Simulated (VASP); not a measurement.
Set up this calculation in VASP 6.6.1, as the native input.

| Item | Value |
| --- | --- |
| Task | single point |
| Functional | PBE |
| Potentials or basis | VASP PAW PBE potentials, release 64 (Si, O) |
| Cutoff | 600 eV |
| k mesh | 1 × 1 × 1 |
| Occupations | gaussian, width 0.01 eV |
| Spin | no spin polarisation |
| Dipole correction | no |
| Further INCAR settings | ALGO = Normal; EDIFF = 1e-06; NBANDS = 82 |

The structure of SiO2 lies in POSCAR:

```
SiO2
1.0
    7.1600000000      0.0000000000      0.0000000000
    0.0000000000      7.1600000000      0.0000000000
    0.0000000000      0.0000000000      7.1600000000
Si O
8 16
Direct
    0.0000000000      0.0000000000      0.0000000000
    0.2500000000      0.2500000000      0.2500000000
    0.0000000000      0.5000000000      0.5000000000
    0.2500000000      0.7500000000      0.7500000000
    0.5000000000      0.0000000000      0.5000000000
    0.7500000000      0.2500000000      0.7500000000
    0.5000000000      0.5000000000      0.0000000000
    0.7500000000      0.7500000000      0.2500000000
    0.1250000000      0.1250000000      0.1250000000
    0.1250000000      0.8750000000      0.8750000000
    0.8750000000      0.1250000000      0.8750000000
    0.8870000000      0.8680000000      0.1290000000
    0.1250000000      0.6250000000      0.6250000000
    0.1250000000      0.3750000000      0.3750000000
    0.8750000000      0.6250000000      0.3750000000
    0.8750000000      0.3750000000      0.6250000000
    0.6250000000      0.1250000000      0.6250000000
    0.6250000000      0.8750000000      0.3750000000
    0.3750000000      0.1250000000      0.3750000000
    0.3750000000      0.8750000000      0.6250000000
    0.6250000000      0.6250000000      0.1250000000
    0.6250000000      0.3750000000      0.8750000000
    0.3750000000      0.6250000000      0.8750000000
    0.3750000000      0.3750000000      0.1250000000
```

These files were run (other wordings do the same):

INCAR

```
SYSTEM = SiO2
PREC = Accurate
ENCUT = 600
EDIFF = 1E-6
ISMEAR = 0
SIGMA = 0.01
LREAL = .False.
LASPH = .True.
NELM = 120
ALGO = Normal
ISIF = 2
LWAVE = .False.
LCHARG = .False.
GGA = PE
NBANDS = 82
GGA_COMPAT = .False.
```

KPOINTS

```
Automatic mesh
0
Gamma
  1 1 1
  0 0 0
```

Potentials or basis: VASP PAW PBE potentials, release 64 (Si, O).

Command:

```console
$ cat potpaw_PBE.64/Si/POTCAR potpaw_PBE.64/O/POTCAR > POTCAR
$ mpirun -np 1 vasp_gam > vasp.out
```

It gave:

```
Pressure      : 22.7 GPa
Largest force : 0.503 eV/Å
```

Caveat: the k points lie up to 0.88 Å⁻¹ apart.

It took 96 s on 1 thread of Intel Xeon 8259CL, with other jobs on the host, peak memory 0.46 GiB.
